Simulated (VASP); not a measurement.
# ZnAu (Pm-3m) in VASP: single point with r2SCAN

Aim: the single point of ZnAu with r2SCAN.

Everything below comes from runs of VASP 6.6.1. Logs are shortened: lines on timing, memory, paths and dates and some standing lists are left out, and cuts for length are marked.

**1. The cell of the first run**

It takes space group Pm-3m (No. 221, cubic). The conventional cell has a = 3.147 Å, b = 3.147 Å, c = 3.147 Å, α = 90.00°, β = 90.00°, γ = 90.00°. Within 3.6 Å of Zn (site symmetry m-3m) lie 8 Au at 2.73 Å and 6 Zn at 3.15 Å. Within 3.6 Å of Au (site symmetry m-3m) lie 8 Zn at 2.73 Å and 6 Au at 3.15 Å.

**2. Single point, r2SCAN**

Contents of POSCAR:

```
ZnAu
1.0
    3.1470000000      0.0000000000      0.0000000000
    0.0000000000      3.1470000000      0.0000000000
    0.0000000000      0.0000000000      3.1470000000
Zn Au
1 1
Direct
    0.5000000000      0.5000000000      0.5000000000
    0.0000000000      0.0000000000      0.0000000000
```

Contents of INCAR.step1:

```
PREC = Accurate
ENCUT = 550
ISMEAR = 0
SIGMA = 0.05
LREAL = False
LASPH = True
NELM = 120
NBANDS = 18
GGA = PE
ALGO = Normal
EDIFF = 1E-5
LWAVE = True
LCHARG = False
GGA_COMPAT = False
```

Contents of INCAR.step2:

```
PREC = Accurate
ENCUT = 550
EDIFF = 1E-6
ISMEAR = 0
SIGMA = 0.05
LREAL = False
LASPH = True
NELM = 120
ALGO = Normal
ISIF = 2
LWAVE = False
LCHARG = False
METAGGA = R2SCAN
LMIXTAU = True
NBANDS = 18
ISTART = 1
GGA_COMPAT = False
```

Contents of KPOINTS:

```
regular mesh
0
Gamma
  12 12 12
```

Potentials or basis: VASP PAW PBE potentials, release 64 (Zn, Au).

Command:

```sh
cat potpaw_PBE.64/Zn/POTCAR potpaw_PBE.64/Au/POTCAR > POTCAR
cp INCAR.step1 INCAR
mpirun -np 1 vasp_std > vasp.out
cp INCAR.step2 INCAR
mpirun -np 1 vasp_std > vasp.out
```

OUTCAR:

```text
PREC = Accurate
   ENCUT = 550
   EDIFF = 1E-6
   ISMEAR = 0
   LREAL = False
   LASPH = True
   NELM = 120
   ISIF = 2
   METAGGA = R2SCAN
   ISTART = 1

 ion  position               nearest neighbor table
   1  0.500  0.500  0.500-   2 2.73   2 2.73   2 2.73   2 2.73   2 2.73   2 2.73   2 2.73   2 2.73

   2  0.000  0.000  0.000-   1 2.73   1 2.73   1 2.73   1 2.73   1 2.73   1 2.73   1 2.73   1 2.73

  LATTYP: Found a simple cubic cell.
 ALAT       =     3.1470000000

  Lattice vectors:

 A1 = (   3.1470000000,   0.0000000000,   0.0000000000)
 A2 = (   0.0000000000,   3.1470000000,   0.0000000000)
 A3 = (   0.0000000000,   0.0000000000,   3.1470000000)

Analysis of symmetry for initial positions (statically):
=====================================================================
 Subroutine PRICEL returns:
 Original cell was already a primitive cell.

 Routine SETGRP: Setting up the symmetry group for a
 simple cubic supercell.

 Subroutine GETGRP returns: Found 48 space group operations
 (whereof 48 operations were pure point group operations)
 out of a pool of 48 trial point group operations.

The static configuration has the point symmetry O_h .

Analysis of symmetry for dynamics (positions and initial velocities):
=====================================================================
 Subroutine PRICEL returns:
 Original cell was already a primitive cell.

 Routine SETGRP: Setting up the symmetry group for a
 simple cubic supercell.

 Subroutine GETGRP returns: Found 48 space group operations
 (whereof 48 operations were pure point group operations)
 out of a pool of 48 trial point group operations.

The dynamic configuration has the point symmetry O_h .

 Subroutine INISYM returns: Found 48 space group operations
 (whereof 48 operations are pure point group operations),
 and found     1 'primitive' translations

----------------------------------------------------------------------------------------

                                     Primitive cell

  volume of cell :      31.1667

  direct lattice vectors                    reciprocal lattice vectors
     3.147000000  0.000000000  0.000000000     0.317762949  0.000000000  0.000000000
     0.000000000  3.147000000  0.000000000     0.000000000  0.317762949  0.000000000
     0.000000000  0.000000000  3.147000000     0.000000000  0.000000000  0.317762949
[... 74 lines left out ...]
 SYSTEM =  unknown system
   PREC   = accura    normal or accurate (medium, high low for compatibility)
   ISTART =      1    job   : 0-new  1-cont  2-samecut
   ICHARG =      0    charge: 1-file 2-atom 10-const
   ISPIN  =      1    spin polarized calculation?
   LNONCOLLINEAR =      F non collinear calculations
   LSORBIT =      F    spin-orbit coupling
   LASPH  =      T    aspherical Exc in radial PAW
   ENCUT  =  550.0 eV  40.42 Ry    6.36 a.u.   6.02  6.02  6.02*2*pi/ulx,y,z
   NELM   =    120;   NELMIN=  2; NELMDL=  0     # of ELM steps
   EDIFF  = 0.1E-05   stopping-criterion for ELM
   LREAL  =      F    real-space projection
   EDIFFG = 0.1E-04   stopping-criterion for IOM
   NSW    =      0    number of steps for IOM
   IBRION =     -1    ionic relax: 0-MD 1-quasi-New 2-CG
   NFREE  =      0    steps in history (QN), initial steepest desc. (CG)
   ISIF   =      2    stress and relaxation
   ISYM   =      2    0-nonsym 1-usesym 2-fastsym
   POTIM  = 0.5000    time-step for ionic-motion
   TEBEG  =    0.0;   TEEND  =   0.0 temperature during run
   PSTRESS=    0.0 pullay stress
   NELECT =      23.0000    total number of electrons
   NUPDOWN=      -1.0000    fix difference up-down
   EMIN   =  10.00;   EMAX   =-10.00  energy-range for DOS
   EFERMI =   0.00;   METHOD = LEGACY
   ISMEAR =     0;   SIGMA  =   0.05  broadening in eV -4-tet -1-fermi 0-gaus
   EFERMI_NEDOS =   21; number of points for ismear=-14 and -15
   IALGO  =     38    algorithm
   IMIX   =      4    mixing-type and parameters
     AMIX     =   0.40;   BMIX     =  1.00
     AMIX_MAG =   1.60;   BMIX_MAG =  1.00
  volume/ion in A,a.u.               =      15.58       105.16
  Fermi-wavevector in a.u.,A,eV,Ry     =   1.479406  2.795672 29.778283  2.188642
  Thomas-Fermi vector in A             =   2.593568
   LORBIT       =      0    0 simple, 1 ext, 2 COOP (PROOUT), +10 PAW based schemes
   METAGGA = R2SCAN    functional components
   LHFCALC =     F    Hartree Fock is set to
   AEXX    =    0.0000 exact exchange contribution
   IVDW    =     0    specifies the selected vdW correction
   LEPSILON=     F    determine dielectric tensor
   LRPA    =     F    only Hartree local field effects (RPA)
 non-spin polarized calculation
 Gauss-broadening in eV      SIGMA  =   0.05
  energy-cutoff  :      550.00
  volume of cell :       31.17
 maximum number of plane-waves:       931
   NGX = 13   NGY = 13   NGZ = 13

 number of electron      23.0000000 magnetization

 Free energy of the ion-electron system (eV)
  ---------------------------------------------------
  ext. energy  EPLUGINS =         0.00000000
  ---------------------------------------------------
  free energy    TOTEN  =       -59.93791606 eV

  energy without entropy =      -59.93711622  energy(sigma->0) =      -59.93751614

 E-fermi :   7.0760     XC(G=0): -13.4265

 val. band max:        6.9096945342   @ k =   0.4167   0.4167   0.1667
 cond. band min:       7.0770691071   @ k =   0.5000   0.4167   0.2500
 fundamental gap:      0.1673745729
 Fermi energy:         7.0760353250

 k-point     1 :       0.0000    0.0000    0.0000
  band No.  band energies     occupation
      1      -4.0398      2.00000
      2      -1.5236      2.00000
      3      -1.5236      2.00000
      4      -0.8137      2.00000
      5      -0.8137      2.00000
      6      -0.8137      2.00000
[... 481 lines left out ...]
      5      -0.6425      2.00000
      6       0.2287      2.00000
[... 10 lines left out ...]
     17      21.2035      0.00000
     18      21.6689      0.00000

 [... further k-points ...]
[... 5 lines left out ...]
  --------------------------------------------------------------------------------------
  -------------------------------------------------------------------------------------
  Total        0.0963428      0.0963428      0.0963428      0.0000000     -0.0000000      0.0000000
  in kB        4.9526706      4.9526706      4.9526706      0.0000000     -0.0000000      0.0000000
  external PRESSURE =       4.9526706 kB  Pullay stress =       0.0000000 kB

 VOLUME and BASIS-vectors are now :
 -----------------------------------------------------------------------------
  energy-cutoff  :      550.00
  volume of cell :       31.17
      direct lattice vectors                 reciprocal lattice vectors
     3.147000000  0.000000000  0.000000000     0.317762949  0.000000000  0.000000000
     0.000000000  3.147000000  0.000000000     0.000000000  0.317762949  0.000000000
     0.000000000  0.000000000  3.147000000     0.000000000  0.000000000  0.317762949

 POSITION                                       TOTAL-FORCE (eV/Angst)
 -----------------------------------------------------------------------------------
      1.57350      1.57350      1.57350         0.000000      0.000000      0.000000
      0.00000      0.00000      0.00000         0.000000      0.000000      0.000000
 -----------------------------------------------------------------------------------
    total drift:                                0.000000      0.000000     -0.000000

  FREE ENERGIE OF THE ION-ELECTRON SYSTEM (eV)
  ---------------------------------------------------
  free  energy   TOTEN  =       -59.9379160572 eV

  energy  without entropy=      -59.9371162211  energy(sigma->0) =      -59.93751614
```

OUTCAR.step1:

```text
PREC = Accurate
   ENCUT = 550
   ISMEAR = 0
   LREAL = False
   LASPH = True
[... 726 lines left out ...]
      1.57350      1.57350      1.57350         0.000000      0.000000      0.000000
      0.00000      0.00000      0.00000         0.000000      0.000000      0.000000
 -----------------------------------------------------------------------------------
    total drift:                                0.000000      0.000000     -0.000000

  FREE ENERGIE OF THE ION-ELECTRON SYSTEM (eV)
  ---------------------------------------------------
  free  energy   TOTEN  =        -4.7335347470 eV

  energy  without entropy=       -4.7327129111  energy(sigma->0) =       -4.73312383
```

It took 90 s on 1 thread of Intel Xeon (Emerald Rapids), shared host; peak memory 0.18 GiB.

Results:

* Free energy: -59.9379 eV
* Pressure: 0.5 GPa
* Band gap on the k mesh: zero (an odd number of electrons rules out a gap without spin polarisation)

Caveat: the PAW data sets were made with another functional, which shifts forces and pressure a little; spin-orbit coupling is left out, which moves the levels of the heavy elements.

The gap in the log of VASP goes by the Fermi energy; the results here count the filled bands.